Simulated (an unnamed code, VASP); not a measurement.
SiSn2Ge3: VASP beside the unnamed code

```
CELL_PARAMETERS angstrom
5.57309 0.00000 0.00000
-2.78655 4.82644 0.00000
0.00000 0.00000 5.22447
ATOMIC_POSITIONS crystal
Si 0.00000 0.00000 0.00000
Sn 0.66667 0.33333 0.00000
Sn 0.33333 0.66667 0.00000
Ge 0.00000 0.50000 0.50000
Ge 0.50000 0.00000 0.50000
Ge 0.50000 0.50000 0.50000
```

Change from the starting cell: species swapped into the YbB2Ru3 type (P6/mmm, No. 191).

Alike in both runs: task relaxation of cell and atoms; functional PBE; k mesh 6 × 6 × 4; occupations gaussian, width 0.1 eV; no spin polarisation.

|  | VASP | unnamed code |
| --- | --- | --- |
| version | VASP 6.6.1 | unnamed code |
| potentials or method | VASP PAW PBE potentials, release 64 (Si, Sn_d, Ge_d) | scalar-relativistic, plane waves, PAW |
| plane-wave cutoff (eV) | 600 | 420 |
| valence electrons in the cell | 74 | 74 |

VASP gave:

```
gap on the k mesh at the Fermi level, each at its own relaxed structure (eV)  : none
relaxed volume (Å³/atom)                                                      : 23.71
relaxed length of the cell vector where the two differ most in proportion (Å) : 5.448
```

Question: What did the unnamed code give for the same quantities?

Answer: gap on the k mesh at the Fermi level, each at its own relaxed structure (eV): none; relaxed volume (Å³/atom): 23.70; relaxed length of the cell vector where the two differ most in proportion (Å): 5.446.

A gap of «none» marks a metal or a gap that the smearing closes.

Time and hardware:

- unnamed code: 100 s of wall time on 1 thread of an Intel Xeon at 2.5 GHz (Skylake/Cascade Lake), started by `dft run input.yaml --threads 1 --pin off --max-ram 2560MiB --backend cpu --events-out ev --progress --plain --runs-dir out`.

Each run was timed once on a shared host, so it is rough. The unnamed code's time covers its whole relaxation, of 5 steps. The unnamed code was a development build. These times show the scale of the cost.
